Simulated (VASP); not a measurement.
Set up this calculation in VASP 6.6.1, as the native input.

| Item | Value |
| --- | --- |
| Task | single point |
| Functional | PBE |
| Potentials or basis | VASP PAW PBE potentials, release 64 (Pt_sv_GW, S) |
| Cutoff | 570 eV |
| k mesh | 12 × 12 × 6 |
| Occupations | fermi-dirac, width 0.02 eV |
| Spin | no spin polarisation |
| Dipole correction | no |
| Further INCAR settings | ALGO = Normal; EDIFF = 1e-06; NBANDS = 22 |

The structure of PtS2 lies in POSCAR:

```
PtS2
1.0
    3.6574265054      0.0000000000      0.0000000000
   -1.8287132527      3.0766627160      0.0000000000
    0.0000000000      0.0000000000      5.1228306135
Pt S
1 2
Direct
    0.0000000000      0.0000000000      0.0000000000
    0.3357793861      0.6715587722      0.2344970939
    0.6642206139      0.3284412278      0.7655029061
```

This cell differs from its parent crystal: uniaxial x strain +3.0%.

The input as run:

INCAR

```
SYSTEM = PtS2
  PREC = Accurate
  ENCUT = 570
  EDIFF = 1E-6
  ISMEAR = -1
  SIGMA = 0.02
  LREAL = .False.
  LASPH = .True.
  NELM = 120
  ALGO = Normal
  ISIF = 2
  LWAVE = .False.
  LCHARG = .False.
  GGA = PE
  NBANDS = 22
  GGA_COMPAT = .False.
```

KPOINTS

```
regular mesh
0
Gamma
  12 12 6
  0 0 0
```

Potentials or basis: VASP PAW PBE potentials, release 64 (Pt_sv_GW, S).

Run with:

```console
$ cat potpaw_PBE.64/Pt_sv_GW/POTCAR potpaw_PBE.64/S/POTCAR > POTCAR
$ mpirun -np 1 vasp_std > vasp.out
```

Results of the run:

The pressure is 0.1 GPa, the largest force is 0.019 eV/Å and the band gap on the k mesh is 0.60 eV (least direct gap 0.94 eV).

Caveat: the cell differs from its parent crystal (uniaxial x strain +3.0%); spin-orbit coupling is left out, which moves the levels of the heavy elements.

It took 2.1 min on 1 thread of Intel(R) Xeon(R) 6975P-C (Granite Rapids), on a shared host, peak memory 0.44 GiB.
